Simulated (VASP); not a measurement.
# ScAl2P3 (P4mm) in VASP: a series of runs, part 2 of 3

VASP 6.6.1. Earlier steps stand in the parts before.

## 3. Single point, PBE

This run uses another cell than the first one, of 20.94 Å³/atom.

INCAR

```
PREC = Accurate
ENCUT = 520
EDIFF = 1E-7
ISMEAR = 0
SIGMA = 0.1
LREAL = F
LASPH = T
NELM = 60
ALGO = Normal
ISIF = 2
LWAVE = F
LCHARG = T
GGA = PE
LELF = T
LVHAR = T
NBANDS = 25
```

KPOINTS

```
regular mesh
0
Gamma
  4 4 2
```

POSCAR

```
ScAl2P3
1.0
    3.8415668500      0.0000000000      0.0000000000
    0.0000000000      3.8415668500      0.0000000000
    0.0000000000      0.0000000000      8.5137684400
Sc Al P
1 2 3
Direct
    0.0000000000      0.0000000000      0.9040433800
    0.0000000000      0.0000000000      0.1835576000
    0.5000000000      0.5000000000      0.6439885600
    0.0000000000      0.0000000000      0.6811739200
    0.0000000000      0.5000000000      0.0248536400
    0.5000000000      0.0000000000      0.0248536400
```

Potentials or basis: VASP PAW PBE potentials, release 64 (Sc_sv, Al, P).

On the command line:

```sh
$ cat potpaw_PBE.64/Sc_sv/POTCAR potpaw_PBE.64/Al/POTCAR potpaw_PBE.64/P/POTCAR > POTCAR
$ mpirun -np 1 vasp_std > vasp.out
```

OUTCAR:

```text
PREC = Accurate
   ENCUT = 520
   EDIFF = 1E-7
   ISMEAR = 0
   LREAL = F
   LASPH = T
   NELM = 60
   ISIF = 2
   GGA = PE

 ion  position               nearest neighbor table
   1  0.000  0.000  0.904-   4 1.90   5 2.18   6 2.18   5 2.18   6 2.18   2 2.38
   2  0.000  0.000  0.184-   5 2.35   6 2.35   5 2.35   6 2.35   1 2.38
   3  0.500  0.500  0.644-   4 2.73   4 2.73   4 2.73   4 2.73
   4  0.000  0.000  0.681-   1 1.90   3 2.73   3 2.73   3 2.73   3 2.73
   5  0.000  0.500  0.025-   1 2.18   1 2.18   2 2.35   2 2.35   6 2.72   6 2.72   6 2.72   6 2.72

   6  0.500  0.000  0.025-   1 2.18   1 2.18   2 2.35   2 2.35   5 2.72   5 2.72   5 2.72   5 2.72

  LATTYP: Found a simple tetragonal cell.
 ALAT       =     3.8415668500
 C/A-ratio  =     2.2162229039

  Lattice vectors:

 A1 = (   3.8415668500,   0.0000000000,   0.0000000000)
 A2 = (   0.0000000000,   3.8415668500,   0.0000000000)
 A3 = (   0.0000000000,   0.0000000000,   8.5137684400)

Analysis of symmetry for initial positions (statically):
=====================================================================
 Subroutine PRICEL returns:
 Original cell was already a primitive cell.

 Routine SETGRP: Setting up the symmetry group for a
 simple tetragonal supercell.

 Subroutine GETGRP returns: Found  8 space group operations
 (whereof  8 operations were pure point group operations)
 out of a pool of 16 trial point group operations.

The static configuration has the point symmetry C_4v.

Analysis of symmetry for dynamics (positions and initial velocities):
=====================================================================
 Subroutine PRICEL returns:
 Original cell was already a primitive cell.

 Routine SETGRP: Setting up the symmetry group for a
 simple tetragonal supercell.

 Subroutine GETGRP returns: Found  8 space group operations
 (whereof  8 operations were pure point group operations)
 out of a pool of 16 trial point group operations.

The dynamic configuration has the point symmetry C_4v.

 Subroutine INISYM returns: Found  8 space group operations
 (whereof  8 operations are pure point group operations),
 and found     1 'primitive' translations

----------------------------------------------------------------------------------------

                                     Primitive cell

  volume of cell :     125.6431

  direct lattice vectors                    reciprocal lattice vectors
     3.841566850  0.000000000  0.000000000     0.260310451  0.000000000  0.000000000
     0.000000000  3.841566850  0.000000000     0.000000000  0.260310451  0.000000000
     0.000000000  0.000000000  8.513768440     0.000000000  0.000000000  0.117456800

  length of vectors
     3.841566850  3.841566850  8.513768440     0.260310451  0.260310451  0.117456800

  position of ions in fractional coordinates (direct lattice)
     0.000000000  0.000000000  0.904043380
     0.000000000  0.000000000  0.183557600
     0.500000000  0.500000000  0.643988560
     0.000000000  0.000000000  0.681173920
     0.000000000  0.500000000  0.024853640
     0.500000000  0.000000000  0.024853640

  ion indices of the primitive-cell ions
   primitive index   ion index
                 1           1
                 2           2
                 3           3
                 4           4
                 5           5
                 6           6
[... 34 lines left out ...]
  0.500000  0.500000  0.000000      1.000000
  0.000000  0.000000  0.500000      1.000000
  0.250000  0.000000  0.500000      4.000000
  0.500000  0.000000  0.500000      2.000000
  0.250000  0.250000  0.500000      4.000000
  0.500000  0.250000  0.500000      4.000000
  0.500000  0.500000  0.500000      1.000000
   k-points           NKPTS =     12   k-points in BZ     NKDIM =     12   number of bands    NBANDS=     25
   number of dos      NEDOS =    301   number of ions     NIONS =      6
   total plane-waves  NPLWV =  57600
   dimension x,y,z NGX =    30 NGY =   30 NGZ =   64
   dimension x,y,z NGXF=    60 NGYF=   60 NGZF=  128
   ions per type =               1   2   3
   NGX,Y,Z   is equivalent  to a cutoff of  12.98, 12.98, 12.50 a.u.
   NGXF,Y,Z  is equivalent  to a cutoff of  25.97, 25.97, 24.99 a.u.
 SYSTEM =  unknown system
   PREC   = accura    normal or accurate (medium, high low for compatibility)
   ISTART =      0    job   : 0-new  1-cont  2-samecut
   ICHARG =      2    charge: 1-file 2-atom 10-const
   ISPIN  =      1    spin polarized calculation?
   LNONCOLLINEAR =      F non collinear calculations
   LSORBIT =      F    spin-orbit coupling
   LASPH  =      T    aspherical Exc in radial PAW
   ENCUT  =  520.0 eV  38.22 Ry    6.18 a.u.   7.14  7.14 15.83*2*pi/ulx,y,z
   NELM   =     60;   NELMIN=  2; NELMDL= -5     # of ELM steps
   EDIFF  = 0.1E-06   stopping-criterion for ELM
   LREAL  =      F    real-space projection
   EDIFFG = 0.1E-05   stopping-criterion for IOM
   NSW    =      0    number of steps for IOM
   IBRION =     -1    ionic relax: 0-MD 1-quasi-New 2-CG
   NFREE  =      0    steps in history (QN), initial steepest desc. (CG)
   ISIF   =      2    stress and relaxation
   ISYM   =      2    0-nonsym 1-usesym 2-fastsym
   POTIM  = 0.5000    time-step for ionic-motion
   TEBEG  =    0.0;   TEEND  =   0.0 temperature during run
   PSTRESS=    0.0 pullay stress
   NELECT =      32.0000    total number of electrons
   NUPDOWN=      -1.0000    fix difference up-down
   EMIN   =  10.00;   EMAX   =-10.00  energy-range for DOS
   EFERMI =   0.00;   METHOD = LEGACY
   ISMEAR =     0;   SIGMA  =   0.10  broadening in eV -4-tet -1-fermi 0-gaus
   EFERMI_NEDOS =   21; number of points for ismear=-14 and -15
   IALGO  =     38    algorithm
   IMIX   =      4    mixing-type and parameters
     AMIX     =   0.40;   BMIX     =  1.00
     AMIX_MAG =   1.60;   BMIX_MAG =  1.00
  volume/ion in A,a.u.               =      20.94       141.31
  Fermi-wavevector in a.u.,A,eV,Ry     =   1.037716  1.960999 14.651502  1.076855
  Thomas-Fermi vector in A             =   2.172167
   LORBIT       =      0    0 simple, 1 ext, 2 COOP (PROOUT), +10 PAW based schemes
   GGA     = PE    functional components
   LHFCALC =     F    Hartree Fock is set to
   AEXX    =    0.0000 exact exchange contribution
   IVDW    =     0    specifies the selected vdW correction
   LEPSILON=     F    determine dielectric tensor
   LRPA    =     F    only Hartree local field effects (RPA)
 non-spin polarized calculation
 Gauss-broadening in eV      SIGMA  =   0.10
  energy-cutoff  :      520.00
  volume of cell :      125.64
 maximum number of plane-waves:      3415
 NGX is ok and might be reduce to    30

 number of electron      31.9999998 magnetization

 Free energy of the ion-electron system (eV)
  ---------------------------------------------------
  ext. energy  EPLUGINS =         0.00000000
  ---------------------------------------------------
  free energy    TOTEN  =       -22.06520070 eV

  energy without entropy =      -22.04655832  energy(sigma->0) =      -22.05587951

 E-fermi :   4.8746     XC(G=0):  -9.1150

 val. band max:        4.8682199978   @ k =   0.5000   0.0000   0.5000
 cond. band min:       4.8760115802   @ k =   0.0000   0.0000   0.0000
 fundamental gap:      0.0077915823
 Fermi energy:         4.8746195309

 k-point     1 :       0.0000    0.0000    0.0000
  band No.  band energies     occupation
      1     -42.4533      2.00000
      2     -22.2656      2.00000
      3     -21.3952      2.00000
      4     -21.3952      2.00000
      5      -8.6986      2.00000
      6      -5.6450      2.00000
[... 325 lines left out ...]
     24       9.9238      0.00000
     25      10.4013      0.00000

------------------------ aborting loop because EDIFF is reached ----------------------------------------

  FORCE on cell =-STRESS in cart. coord.  units (eV):
  Direction    XX          YY          ZZ          XY          YZ          ZX
  --------------------------------------------------------------------------------------
  -------------------------------------------------------------------------------------
  Total       14.2104883     14.2104883     40.1016976      0.0000000      0.0000000     -0.0000000
  in kB      181.2094989    181.2094989    511.3693754      0.0000000      0.0000000     -0.0000000
  external PRESSURE =     291.2627910 kB  Pullay stress =       0.0000000 kB

 VOLUME and BASIS-vectors are now :
 -----------------------------------------------------------------------------
  energy-cutoff  :      520.00
  volume of cell :      125.64
      direct lattice vectors                 reciprocal lattice vectors
     3.841566850  0.000000000  0.000000000     0.260310451  0.000000000  0.000000000
     0.000000000  3.841566850  0.000000000     0.000000000  0.260310451  0.000000000
     0.000000000  0.000000000  8.513768440     0.000000000  0.000000000  0.117456800

 POSITION                                       TOTAL-FORCE (eV/Angst)
 -----------------------------------------------------------------------------------
      0.00000      0.00000      7.69682         0.000000      0.000000      3.456064
      0.00000      0.00000      1.56277        -0.000000     -0.000000      3.670741
      1.92078      1.92078      5.48277        -0.000000     -0.000000      0.303675
      0.00000      0.00000      5.79936        -0.000000     -0.000000    -14.309918
      0.00000      1.92078      0.21160        -0.000000     -0.000000      3.439719
      1.92078      0.00000      0.21160         0.000000      0.000000      3.439719
 -----------------------------------------------------------------------------------
    total drift:                                0.000000     -0.000000      0.000752

  FREE ENERGIE OF THE ION-ELECTRON SYSTEM (eV)
  ---------------------------------------------------
  free  energy   TOTEN  =       -22.0652007004 eV

  energy  without entropy=      -22.0465583193  energy(sigma->0) =      -22.05587951
```

Run time: 40 s. Hardware: 1 thread of Intel Xeon Platinum 8375C at 2.90GHz (Ice Lake), shared host; peak memory 0.23 GiB.

What came out:

```
Free energy            : -22.0652 eV
Pressure               : 29.1 GPa
Largest force          : 14.310 eV/Å
Band gap on the k mesh : zero (bands 16 and 17 overlap by 0.31 eV)
```

Forces in eV/Å, atoms in the order of the input:
```
Sc    0.000   0.000   3.456
Al    0.000   0.000   3.671
Al    0.000   0.000   0.304
P     0.000   0.000 -14.310
P     0.000   0.000   3.440
P     0.000   0.000   3.440
```

Stress tensor (GPa, compression positive):
```
18.12  0.00  0.00
 0.00 18.12  0.00
 0.00  0.00 51.14
```

Levels at points of the mesh, in eV from the Fermi level:
| k point | band 12 | band 13 | band 14 | band 15 | band 16 | band 17 | band 18 | band 19 | band 20 | band 21 |
| --- | --- | --- | --- | --- | --- | --- | --- | --- | --- | --- |
| (0.00, 0.00, 0.00) | -2.05 | -2.05 | -1.65 | -1.08 | 0.00 | 1.42 | 1.67 | 2.01 | 2.01 | 3.21 |
| (0.50, 0.00, 0.00) | -2.70 | -2.35 | -1.06 | -0.86 | -0.67 | 0.10 | 0.32 | 2.03 | 2.53 | 2.68 |
| (0.50, 0.50, 0.00) | -3.13 | -2.35 | -2.35 | -0.94 | 0.01 | 0.06 | 0.81 | 1.80 | 1.80 | 2.77 |
| (0.00, 0.00, 0.50) | -2.04 | -2.04 | -1.91 | -1.66 | -0.23 | 1.67 | 2.01 | 2.01 | 2.29 | 3.54 |
| (0.50, 0.00, 0.50) | -2.70 | -2.01 | -1.09 | -1.05 | -0.78 | -0.29 | -0.01 | 2.02 | 2.65 | 3.05 |
| (0.50, 0.50, 0.50) | -3.17 | -2.28 | -2.28 | -0.57 | -0.08 | 0.06 | 1.18 | 1.46 | 1.46 | 2.04 |

Caveat: the k points lie up to 0.41 Å⁻¹ apart; semilocal functionals underestimate gaps, and a narrow one can read as zero; forces of over 1 eV/Å act on the atoms, so gaps and moduli don't describe the material at rest.

## 4. Single point, PBE

This run uses another cell than the first one, of 18.88 Å³/atom.

INCAR

```
SYSTEM = ScAl2P3
PREC = Accurate
ENCUT = 520
EDIFF = 1E-6
ISMEAR = 0
SIGMA = 0.1
LREAL = .FALSE.
LASPH = .TRUE.
NELM = 60
ALGO = Normal
ISIF = 2
LWAVE = .FALSE.
LCHARG = .FALSE.
GGA = PE
NBANDS = 25
```

KPOINTS

```
Automatic mesh
0
G
  6 6 2
  0 0 0
```

POSCAR

```
ScAl2P3
1.0
    3.6754149107      0.0000000000      0.0000000000
    0.0000000000      3.6754149107      0.0000000000
    0.0000000000      0.0000000000      8.3843067709
Sc Al P
1 2 3
Direct
    0.0000000000      0.0000000000      0.8564790495
    0.0000000000      0.0000000000      0.2734711608
    0.5000000000      0.5000000000      0.6205824679
    0.0000000000      0.0000000000      0.5456865214
    0.0000000000      0.5000000000      0.0831257703
    0.5000000000      0.0000000000      0.0831257703
```

Potentials or basis: VASP PAW PBE potentials, release 64 (Sc_sv, Al, P).

On the command line:

```sh
$ cat potpaw_PBE.64/Sc_sv/POTCAR potpaw_PBE.64/Al/POTCAR potpaw_PBE.64/P/POTCAR > POTCAR
$ mpirun -np 1 vasp_std > vasp.out
```

OUTCAR:

```text
SYSTEM = ScAl2P3
   PREC = Accurate
   ENCUT = 520
   EDIFF = 1E-6
   ISMEAR = 0
   LREAL = .FALSE.
   LASPH = .TRUE.
   NELM = 60
   ISIF = 2
   GGA = PE

 ion  position               nearest neighbor table
   1  0.000  0.000  0.856-   4 2.61   5 2.64   6 2.64   5 2.64   6 2.64   3 3.27   3 3.27   3 3.27
                             3 3.27
   2  0.000  0.000  0.273-   4 2.28   5 2.43   6 2.43   5 2.43   6 2.43
   3  0.500  0.500  0.621-   4 2.67   4 2.67   4 2.67   4 2.67   1 3.27   1 3.27   1 3.27   1 3.27

   4  0.000  0.000  0.546-   2 2.28   1 2.61   3 2.67   3 2.67   3 2.67   3 2.67
   5  0.000  0.500  0.083-   2 2.43   2 2.43   6 2.60   6 2.60   6 2.60   6 2.60   1 2.64   1 2.64

   6  0.500  0.000  0.083-   2 2.43   2 2.43   5 2.60   5 2.60   5 2.60   5 2.60   1 2.64   1 2.64

  LATTYP: Found a simple tetragonal cell.
 ALAT       =     3.6754149107
 C/A-ratio  =     2.2811864714

  Lattice vectors:

 A1 = (   3.6754149107,   0.0000000000,   0.0000000000)
 A2 = (   0.0000000000,   3.6754149107,   0.0000000000)
 A3 = (   0.0000000000,   0.0000000000,   8.3843067709)

Analysis of symmetry for initial positions (statically):
=====================================================================
[... 181 lines left out ...]
 Fermi energy:         6.5407395664

 k-point     1 :       0.0000    0.0000    0.0000
  band No.  band energies     occupation
      1     -43.1518      2.00000
      2     -21.8589      2.00000
      3     -21.7847      2.00000
      4     -21.7847      2.00000
      5      -7.9852      2.00000
      6      -5.4299      2.00000
[... 549 lines left out ...]
     24       9.9446      0.00000
     25      11.6132      0.00000

------------------------ aborting loop because EDIFF is reached ----------------------------------------

  FORCE on cell =-STRESS in cart. coord.  units (eV):
  Direction    XX          YY          ZZ          XY          YZ          ZX
  --------------------------------------------------------------------------------------
  -------------------------------------------------------------------------------------
  Total        0.0177755      0.0177755      0.0169979      0.0000000      0.0000000      0.0000000
  in kB        0.2514502      0.2514502      0.2404503      0.0000000      0.0000000      0.0000000
  external PRESSURE =       0.2477835 kB  Pullay stress =       0.0000000 kB

 VOLUME and BASIS-vectors are now :
 -----------------------------------------------------------------------------
  energy-cutoff  :      520.00
  volume of cell :      113.26
      direct lattice vectors                 reciprocal lattice vectors
     3.675414911  0.000000000  0.000000000     0.272078126  0.000000000  0.000000000
     0.000000000  3.675414911  0.000000000     0.000000000  0.272078126  0.000000000
     0.000000000  0.000000000  8.384306771     0.000000000  0.000000000  0.119270445

 POSITION                                       TOTAL-FORCE (eV/Angst)
 -----------------------------------------------------------------------------------
      0.00000      0.00000      7.18098        -0.000000      0.000000     -0.012235
      0.00000      0.00000      2.29287         0.000000      0.000000      0.004301
      1.83771      1.83771      5.20315         0.000000     -0.000000     -0.004653
      0.00000      0.00000      4.57520         0.000000      0.000000     -0.024564
      0.00000      1.83771      0.69695         0.000000      0.000000      0.018575
      1.83771      0.00000      0.69695         0.000000      0.000000      0.018575
 -----------------------------------------------------------------------------------
    total drift:                               -0.000000     -0.000000     -0.000285

  FREE ENERGIE OF THE ION-ELECTRON SYSTEM (eV)
  ---------------------------------------------------
  free  energy   TOTEN  =       -31.2110793687 eV

  energy  without entropy=      -31.1989262232  energy(sigma->0) =      -31.20500280
```

Wall time 46 s (1 thread of Intel Xeon Platinum 8375C at 2.90GHz (Ice Lake), shared host); peak memory 0.24 GiB.

What came out:

```yaml
Free_energy: -31.2111 eV
Pressure: 0.0 GPa
Largest_force: 0.025 eV/Å
Band_gap_on_the_k_mesh: zero (bands 16 and 17 overlap by 0.94 eV)
```

Forces in eV/Å, atoms in the order of the input:
```
Sc   0.000  0.000 -0.012
Al   0.000  0.000  0.004
Al   0.000  0.000 -0.005
P    0.000  0.000 -0.025
P    0.000  0.000  0.019
P    0.000  0.000  0.019
```

Levels at points of the mesh, in eV from the Fermi level:
| k point | band 14 | band 15 | band 16 | band 17 | band 18 | band 19 |
| --- | --- | --- | --- | --- | --- | --- |
| (0.00, 0.00, 0.00) | -2.03 | -1.31 | 0.04 | 0.72 | 1.82 | 1.82 |
| (0.50, 0.00, 0.00) | -1.74 | -1.20 | -1.10 | -0.09 | 0.13 | 1.64 |
| (0.50, 0.50, 0.00) | -3.39 | -3.34 | -0.56 | 0.56 | 0.56 | 0.84 |
| (0.00, 0.00, 0.50) | -1.56 | -1.34 | -0.18 | 0.98 | 1.37 | 1.37 |
| (0.50, 0.00, 0.50) | -1.74 | -1.59 | -0.98 | -0.15 | 0.59 | 1.59 |
| (0.50, 0.50, 0.50) | -3.44 | -3.44 | -0.21 | -0.05 | 0.68 | 0.68 |

Caveat: the k points lie up to 0.37 Å⁻¹ apart, too coarse for converged energies and pressures of a metal.

(Continued in part 3 of 3.)

The gap in the log of VASP goes by the Fermi energy; the results here count the filled bands.